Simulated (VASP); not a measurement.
# MgZn3O4 (Pm-3m) in VASP: notebook

The runs below take MgZn3O4 through single point, with PBE.

Everything below comes from runs of VASP 6.6.1. Logs are shortened: lines on timing, memory, paths and dates and some standing lists are left out, and cuts for length are marked.

## 1. The cell of the first run

It takes space group Pm-3m (No. 221, cubic). Conventional cell: a = 4.313 Å, b = 4.313 Å, c = 4.313 Å, α = 90.00°, β = 90.00°, γ = 90.00°. Within 2.9 Å of Mg (site symmetry m-3m) lie 6 O at 2.16 Å. Zn (site symmetry 4/mmm) has 6 O at 2.16 Å within 2.9 Å. Within 2.9 Å of O (site symmetry 4/mmm) lie 2 Mg at 2.16 Å and 4 Zn at 2.16 Å. O (site symmetry m-3m) has 6 Zn at 2.16 Å within 2.9 Å.

## 2. Single point, PBE

INCAR reads:

```
SYSTEM = MgZn3O4
ALGO = Normal
EDIFF = 1E-7
ENCUT = 520
GGA = PE
ISIF = 2
ISMEAR = 0
LASPH = .TRUE.
LCHARG = .FALSE.
LREAL = .FALSE.
LWAVE = .FALSE.
NBANDS = 41
NELM = 80
PREC = Accurate
SIGMA = 0.1
```

KPOINTS reads:

```
k-points
0
G
  4 4 4
  0 0 0
```

POSCAR reads:

```
MgZn3O4
1.0
    4.3133045233      0.0000000000      0.0000000000
    0.0000000000      4.3133045233      0.0000000000
    0.0000000000      0.0000000000      4.3133045233
Mg Zn O
1 3 4
Direct
    0.0000000000      0.0000000000      0.0000000000
    0.5000000000      0.0000000000      0.5000000000
    0.5000000000      0.5000000000      0.0000000000
    0.0000000000      0.5000000000      0.5000000000
    0.0000000000      0.5000000000      0.0000000000
    0.5000000000      0.5000000000      0.5000000000
    0.0000000000      0.0000000000      0.5000000000
    0.5000000000      0.0000000000      0.0000000000
```

Potentials or basis: VASP PAW PBE potentials, release 64 (Mg, Zn, O).

The run is started by

```bash
$ cat potpaw_PBE.64/Mg/POTCAR potpaw_PBE.64/Zn/POTCAR potpaw_PBE.64/O/POTCAR > POTCAR
$ mpirun -np 1 vasp_std > vasp.out
```

OUTCAR:

```text
SYSTEM = MgZn3O4
   EDIFF = 1E-7
   ENCUT = 520
   GGA = PE
   ISIF = 2
   ISMEAR = 0
   LASPH = .TRUE.
   LREAL = .FALSE.
   NELM = 80
   PREC = Accurate

 ion  position               nearest neighbor table
   1  0.000  0.000  0.000-   5 2.16   7 2.16   8 2.16   7 2.16   5 2.16   8 2.16   2 3.05   4 3.05
                             2 3.05   3 3.05   4 3.05   3 3.05   4 3.05   2 3.05   3 3.05   4 3.05
   2  0.500  0.000  0.500-   6 2.16   7 2.16   8 2.16   8 2.16   6 2.16   7 2.16   1 3.05   1 3.05
                             1 3.05   1 3.05
   3  0.500  0.500  0.000-   5 2.16   6 2.16   8 2.16   6 2.16   8 2.16   5 2.16   1 3.05   1 3.05
                             1 3.05   1 3.05
   4  0.000  0.500  0.500-   5 2.16   6 2.16   7 2.16   5 2.16   7 2.16   6 2.16   1 3.05   1 3.05
                             1 3.05   1 3.05
   5  0.000  0.500  0.000-   1 2.16   3 2.16   4 2.16   4 2.16   1 2.16   3 2.16
   6  0.500  0.500  0.500-   2 2.16   3 2.16   4 2.16   3 2.16   2 2.16   4 2.16
   7  0.000  0.000  0.500-   1 2.16   2 2.16   4 2.16   1 2.16   4 2.16   2 2.16
   8  0.500  0.000  0.000-   1 2.16   2 2.16   3 2.16   2 2.16   3 2.16   1 2.16

  LATTYP: Found a simple cubic cell.
 ALAT       =     4.3133045233

  Lattice vectors:

 A1 = (   4.3133045233,   0.0000000000,   0.0000000000)
 A2 = (   0.0000000000,   4.3133045233,   0.0000000000)
 A3 = (   0.0000000000,   0.0000000000,   4.3133045233)

Analysis of symmetry for initial positions (statically):
=====================================================================
 Subroutine PRICEL returns:
 Original cell was already a primitive cell.

 Routine SETGRP: Setting up the symmetry group for a
 simple cubic supercell.

 Subroutine GETGRP returns: Found 48 space group operations
 (whereof 48 operations were pure point group operations)
 out of a pool of 48 trial point group operations.

The static configuration has the point symmetry O_h .

Analysis of symmetry for dynamics (positions and initial velocities):
=====================================================================
 Subroutine PRICEL returns:
 Original cell was already a primitive cell.

 Routine SETGRP: Setting up the symmetry group for a
 simple cubic supercell.

 Subroutine GETGRP returns: Found 48 space group operations
 (whereof 48 operations were pure point group operations)
 out of a pool of 48 trial point group operations.

The dynamic configuration has the point symmetry O_h .

 Subroutine INISYM returns: Found 48 space group operations
 (whereof 48 operations are pure point group operations),
 and found     1 'primitive' translations

----------------------------------------------------------------------------------------

                                     Primitive cell

  volume of cell :      80.2473

  direct lattice vectors                    reciprocal lattice vectors
     4.313304523  0.000000000  0.000000000     0.231840807  0.000000000  0.000000000
     0.000000000  4.313304523  0.000000000     0.000000000  0.231840807  0.000000000
     0.000000000  0.000000000  4.313304523     0.000000000  0.000000000  0.231840807

  length of vectors
     4.313304523  4.313304523  4.313304523     0.231840807  0.231840807  0.231840807

  position of ions in fractional coordinates (direct lattice)
     0.000000000  0.000000000  0.000000000
     0.500000000  0.000000000  0.500000000
     0.500000000  0.500000000  0.000000000
     0.000000000  0.500000000  0.500000000
     0.000000000  0.500000000  0.000000000
     0.500000000  0.500000000  0.500000000
     0.000000000  0.000000000  0.500000000
     0.500000000  0.000000000  0.000000000

  ion indices of the primitive-cell ions
   primitive index   ion index
                 1           1
                 2           2
                 3           3
                 4           4
                 5           5
                 6           6
                 7           7
                 8           8

----------------------------------------------------------------------------------------

 KPOINTS: k-points

Automatic generation of k-mesh.
 Grid dimensions read from file:
 generate k-points for:    4    4    4

 Generating k-lattice:

  Cartesian coordinates                     Fractional coordinates (reciprocal lattice)
     0.057960202  0.000000000  0.000000000     0.250000000  0.000000000  0.000000000
     0.000000000  0.057960202  0.000000000     0.000000000  0.250000000  0.000000000
     0.000000000  0.000000000  0.057960202     0.000000000  0.000000000  0.250000000

  Length of vectors
     0.057960202  0.057960202  0.057960202

  Shift w.r.t. Gamma in fractional coordinates (k-lattice)
     0.000000000  0.000000000  0.000000000

 Subroutine IBZKPT returns following result:
 ===========================================

 Found     10 irreducible k-points:

 Following reciprocal coordinates:
            Coordinates               Weight
  0.000000  0.000000  0.000000      1.000000
  0.250000  0.000000  0.000000      6.000000
  0.500000  0.000000  0.000000      3.000000
  0.250000  0.250000  0.000000     12.000000
  0.500000  0.250000  0.000000     12.000000
  0.500000  0.500000  0.000000      3.000000
  0.250000  0.250000  0.250000      8.000000
  0.500000  0.250000  0.250000     12.000000
  0.500000  0.500000  0.250000      6.000000
  0.500000  0.500000  0.500000      1.000000
   k-points           NKPTS =     10   k-points in BZ     NKDIM =     10   number of bands    NBANDS=     41
   number of dos      NEDOS =    301   number of ions     NIONS =      8
   total plane-waves  NPLWV =  32768
   dimension x,y,z NGX =    32 NGY =   32 NGZ =   32
   dimension x,y,z NGXF=    64 NGYF=   64 NGZF=   64
   ions per type =               1   3   4
   NGX,Y,Z   is equivalent  to a cutoff of  12.33, 12.33, 12.33 a.u.
   NGXF,Y,Z  is equivalent  to a cutoff of  24.67, 24.67, 24.67 a.u.
 SYSTEM =  MgZn3O4
   PREC   = accura    normal or accurate (medium, high low for compatibility)
   ISTART =      0    job   : 0-new  1-cont  2-samecut
   ICHARG =      2    charge: 1-file 2-atom 10-const
   ISPIN  =      1    spin polarized calculation?
   LNONCOLLINEAR =      F non collinear calculations
   LSORBIT =      F    spin-orbit coupling
   LASPH  =      T    aspherical Exc in radial PAW
   ENCUT  =  520.0 eV  38.22 Ry    6.18 a.u.   8.02  8.02  8.02*2*pi/ulx,y,z
   NELM   =     80;   NELMIN=  2; NELMDL= -5     # of ELM steps
   EDIFF  = 0.1E-06   stopping-criterion for ELM
   LREAL  =      F    real-space projection
   EDIFFG = 0.1E-05   stopping-criterion for IOM
   NSW    =      0    number of steps for IOM
   IBRION =     -1    ionic relax: 0-MD 1-quasi-New 2-CG
   NFREE  =      0    steps in history (QN), initial steepest desc. (CG)
   ISIF   =      2    stress and relaxation
   ISYM   =      2    0-nonsym 1-usesym 2-fastsym
   POTIM  = 0.5000    time-step for ionic-motion
   TEBEG  =    0.0;   TEEND  =   0.0 temperature during run
   PSTRESS=    0.0 pullay stress
   NELECT =      62.0000    total number of electrons
   NUPDOWN=      -1.0000    fix difference up-down
   EMIN   =  10.00;   EMAX   =-10.00  energy-range for DOS
   EFERMI =   0.00;   METHOD = LEGACY
   ISMEAR =     0;   SIGMA  =   0.10  broadening in eV -4-tet -1-fermi 0-gaus
   EFERMI_NEDOS =   21; number of points for ismear=-14 and -15
   IALGO  =     38    algorithm
   IMIX   =      4    mixing-type and parameters
     AMIX     =   0.40;   BMIX     =  1.00
     AMIX_MAG =   1.60;   BMIX_MAG =  1.00
  volume/ion in A,a.u.               =      10.03        67.69
  Fermi-wavevector in a.u.,A,eV,Ry     =   1.502203  2.838752 30.703093  2.256614
  Thomas-Fermi vector in A             =   2.613474
   LORBIT       =      0    0 simple, 1 ext, 2 COOP (PROOUT), +10 PAW based schemes
   GGA     = PE    functional components
   LHFCALC =     F    Hartree Fock is set to
   AEXX    =    0.0000 exact exchange contribution
   IVDW    =     0    specifies the selected vdW correction
   LEPSILON=     F    determine dielectric tensor
   LRPA    =     F    only Hartree local field effects (RPA)
 non-spin polarized calculation
 Gauss-broadening in eV      SIGMA  =   0.10
  energy-cutoff  :      520.00
  volume of cell :       80.25
 maximum number of plane-waves:      2176
   NGX = 17   NGY = 17   NGZ = 17

 number of electron      62.0000040 magnetization

 Free energy of the ion-electron system (eV)
  ---------------------------------------------------
  ext. energy  EPLUGINS =         0.00000000
  ---------------------------------------------------
  free energy    TOTEN  =       -37.83983806 eV

  energy without entropy =      -37.83983806  energy(sigma->0) =      -37.83983806

 E-fermi :   3.2653     XC(G=0): -11.8058

 val. band max:        2.8248053076   @ k =   0.5000   0.5000   0.5000
 cond. band min:       3.8337398136   @ k =   0.0000   0.0000   0.0000
 fundamental gap:      1.0089345060
 Fermi energy:         3.2653122306

 k-point     1 :       0.0000    0.0000    0.0000
  band No.  band energies     occupation
      1     -15.4830      2.00000
      2     -14.1513      2.00000
      3     -14.0406      2.00000
      4     -14.0406      2.00000
      5      -2.4599      2.00000
      6      -2.4599      2.00000
[... 33 lines left out ...]
     40      13.4845      0.00000
     41      13.4845      0.00000

 k-point     2 :       0.2500    0.0000    0.0000
  band No.  band energies     occupation
      1     -15.2761      2.00000
      2     -14.2804      2.00000
      3     -14.0725      2.00000
      4     -13.9949      2.00000
      5      -2.9950      2.00000
      6      -2.5608      2.00000
[... 341 lines left out ...]
     40      14.5310      0.00000
     41      14.5387      0.00000

 k-point    10 :       0.5000    0.5000    0.5000
  band No.  band energies     occupation
      1     -14.3304      2.00000
      2     -14.1835      2.00000
      3     -14.1835      2.00000
      4     -14.1835      2.00000
      5      -4.2180      2.00000
      6      -4.2180      2.00000
[... 33 lines left out ...]
     40      15.4250      0.00000
     41      15.4261      0.00000

------------------------ aborting loop because EDIFF is reached ----------------------------------------

  FORCE on cell =-STRESS in cart. coord.  units (eV):
  Direction    XX          YY          ZZ          XY          YZ          ZX
  --------------------------------------------------------------------------------------
  -------------------------------------------------------------------------------------
  Total        0.2048480      0.2048480      0.2048480      0.0000000      0.0000000     -0.0000000
  in kB        4.0898930      4.0898930      4.0898930      0.0000000      0.0000000     -0.0000000
  external PRESSURE =       4.0898930 kB  Pullay stress =       0.0000000 kB

 VOLUME and BASIS-vectors are now :
 -----------------------------------------------------------------------------
  energy-cutoff  :      520.00
  volume of cell :       80.25
      direct lattice vectors                 reciprocal lattice vectors
     4.313304523  0.000000000  0.000000000     0.231840807  0.000000000  0.000000000
     0.000000000  4.313304523  0.000000000     0.000000000  0.231840807  0.000000000
     0.000000000  0.000000000  4.313304523     0.000000000  0.000000000  0.231840807

 POSITION                                       TOTAL-FORCE (eV/Angst)
 -----------------------------------------------------------------------------------
      0.00000      0.00000      0.00000         0.000000      0.000000      0.000000
      2.15665      0.00000      2.15665         0.000000      0.000000      0.000000
      2.15665      2.15665      0.00000         0.000000      0.000000      0.000000
      0.00000      2.15665      2.15665         0.000000      0.000000      0.000000
      0.00000      2.15665      0.00000         0.000000      0.000000      0.000000
      2.15665      2.15665      2.15665         0.000000      0.000000      0.000000
      0.00000      0.00000      2.15665         0.000000      0.000000      0.000000
      2.15665      0.00000      0.00000         0.000000      0.000000      0.000000
 -----------------------------------------------------------------------------------
    total drift:                                0.000000     -0.000000     -0.000000

  FREE ENERGIE OF THE ION-ELECTRON SYSTEM (eV)
  ---------------------------------------------------
  free  energy   TOTEN  =       -37.8398380600 eV

  energy  without entropy=      -37.8398380600  energy(sigma->0) =      -37.83983806
```

Wall time 29 s (1 thread of Intel Xeon Platinum 8488C (Sapphire Rapids), shared host); peak memory 0.18 GiB.

Results:

```
Free energy            : -37.8398 eV
Pressure               : 0.4 GPa
Band gap on the k mesh : 1.01 eV, indirect (least direct gap 2.24 eV)
```

Levels at points of the mesh, in eV from the valence-band top:
```
           k point  band 27  band 28  band 29  band 30  band 31  band 32  band 33  band 34  band 35  band 36
(0.00, 0.00, 0.00)    -2.53    -2.53    -1.23    -1.23    -1.23     1.01     4.02     4.02     7.58    10.28
(0.50, 0.00, 0.00)    -2.12    -1.91    -1.91    -1.61    -1.61     4.72     5.08     6.64     8.64     9.99
(0.50, 0.50, 0.00)    -2.10    -1.68    -0.15    -0.15    -0.12     6.55     6.71     6.71     7.09     9.13
(0.50, 0.50, 0.50)    -0.12    -0.12     0.00     0.00     0.00     5.30     5.67     5.67     5.67     8.82
```

## 3. Single point, PBE

This run uses another cell than the first one, of 12.15 Å³/atom, 1.212 times its volume.

INCAR reads:

```
ALGO = Normal ; EDIFF = 1E-6
ENCUT = 520 ; GGA = PE
ISIF = 2 ; ISMEAR = 0
LASPH = T ; LCHARG = T
LELF = T ; LREAL = F
LVHAR = T ; LWAVE = F
NBANDS = 41 ; NELM = 80
PREC = Accurate ; SIGMA = 0.1
```

KPOINTS reads:

```
k-points
0
Gamma
  4 4 4
```

POSCAR: that of step 2 with these lines changed.

```diff
@@ -2,5 +2,5 @@
 1.0
-    4.3133045233      0.0000000000      0.0000000000
-    0.0000000000      4.3133045233      0.0000000000
-    0.0000000000      0.0000000000      4.3133045233
+    4.5982569100      0.0000000000      0.0000000000
+    0.0000000000      4.5982569100      0.0000000000
+    0.0000000000      0.0000000000      4.5982569100
 Mg Zn O
```

Potentials or basis: VASP PAW PBE potentials, release 64 (Mg, Zn, O).

The run is started by

```bash
$ cat potpaw_PBE.64/Mg/POTCAR potpaw_PBE.64/Zn/POTCAR potpaw_PBE.64/O/POTCAR > POTCAR
$ mpirun -np 1 vasp_std > vasp.out
```

Wall time 50 s (1 thread of Intel Xeon Platinum 8488C (Sapphire Rapids), shared host); peak memory 0.21 GiB.

It converged, with:

```
Free energy            : -36.6086 eV
Pressure               : -20.1 GPa
Band gap on the k mesh : 0.23 eV, indirect (least direct gap 0.92 eV)
```

Levels at points of the mesh, in eV from the valence-band top:
| k point | band 28 | band 29 | band 30 | band 31 | band 32 | band 33 | band 34 | band 35 |
| --- | --- | --- | --- | --- | --- | --- | --- | --- |
| (0.00, 0.00, 0.00) | -1.72 | -0.69 | -0.69 | -0.69 | 0.23 | 3.16 | 3.16 | 6.35 |
| (0.50, 0.00, 0.00) | -1.26 | -1.26 | -1.06 | -1.06 | 3.72 | 4.04 | 5.40 | 7.28 |
| (0.50, 0.50, 0.00) | -1.01 | -0.12 | -0.12 | -0.09 | 5.49 | 5.55 | 5.55 | 6.24 |
| (0.50, 0.50, 0.50) | -0.10 | 0.00 | 0.00 | 0.00 | 4.97 | 5.28 | 5.28 | 5.28 |
